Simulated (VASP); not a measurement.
Here is a VASP 6.6.1 calculation.

Contents of POSCAR:

```
HfH3F
1.0
    2.7642627779      1.5959478589      1.8984215089
   -2.7642627779      1.5959478589      1.8984215089
    0.0000000000     -3.1918957179      1.8984215089
Hf H F
1 3 1
Direct
    0.5964170171      0.5964170171      0.5964170171
    0.0529115367      0.4563455250      0.4563455250
    0.4563455250      0.0529115367      0.4563455250
    0.4563455250      0.4563455250      0.0529115367
    0.9379430496      0.9379430496      0.9379430496
```

INCAR.step1

```
SYSTEM = HfH3F
PREC     = Accurate       ! precision mode
ENCUT    = 660            ! plane-wave cutoff, eV
ISMEAR   = 0              ! smearing method
SIGMA    = 0.02           ! smearing width, eV
LREAL    = .False.        ! projectors in reciprocal space
LASPH    = .True.         ! aspherical terms in the spheres
NELM     = 120            ! most SCF steps
NBANDS   = 18             ! bands
GGA      = PE             ! functional
ALGO     = Normal         ! electronic algorithm
EDIFF    = 1E-5           ! SCF threshold, eV
LWAVE    = .True.         ! write WAVECAR
LCHARG   = .False.        ! write CHGCAR
GGA_COMPAT= .False.
```

File INCAR.step2:

```
SYSTEM = HfH3F
PREC     = Accurate       ! precision mode
ENCUT    = 660            ! plane-wave cutoff, eV
EDIFF    = 1E-6           ! SCF threshold, eV
ISMEAR   = 0              ! smearing method
SIGMA    = 0.02           ! smearing width, eV
LREAL    = .False.        ! projectors in reciprocal space
LASPH    = .True.         ! aspherical terms in the spheres
NELM     = 120            ! most SCF steps
ALGO     = Normal         ! electronic algorithm
ISIF     = 2              ! what is computed and relaxed
LWAVE    = .False.        ! write WAVECAR
LCHARG   = .True.         ! write CHGCAR
METAGGA  = R2SCAN         ! meta-GGA
LMIXTAU  = .True.       
LELF     = .True.         ! ELF
LVHAR    = .True.       
NBANDS   = 18             ! bands
ISTART   = 1            
GGA_COMPAT= .False.
```

KPOINTS

```
regular mesh
0
Gamma
  6 6 6
  0 0 0
```

Potentials or basis: VASP PAW PBE potentials, release 64 (Hf_pv, H, F).

Command:

```console
$ cat potpaw_PBE.64/Hf_pv/POTCAR potpaw_PBE.64/H/POTCAR potpaw_PBE.64/F/POTCAR > POTCAR
$ cp INCAR.step1 INCAR
$ mpirun -np 1 vasp_std > vasp.out
$ cp INCAR.step2 INCAR
$ mpirun -np 1 vasp_std > vasp.out
```

(1) Predict the largest force.

(2) Estimate the pressure.

Answers

(1) 0.401 eV/Å.

(2) -3.9 GPa.

Caveat: the cell stands under tension; the PAW data sets were made with another functional, which shifts forces and pressure a little.

Run time: the r2SCAN single point behind this (5 atoms in its input) took 3 min on one MPI rank of Intel Xeon 8481C. The host was shared, so the time is rough.
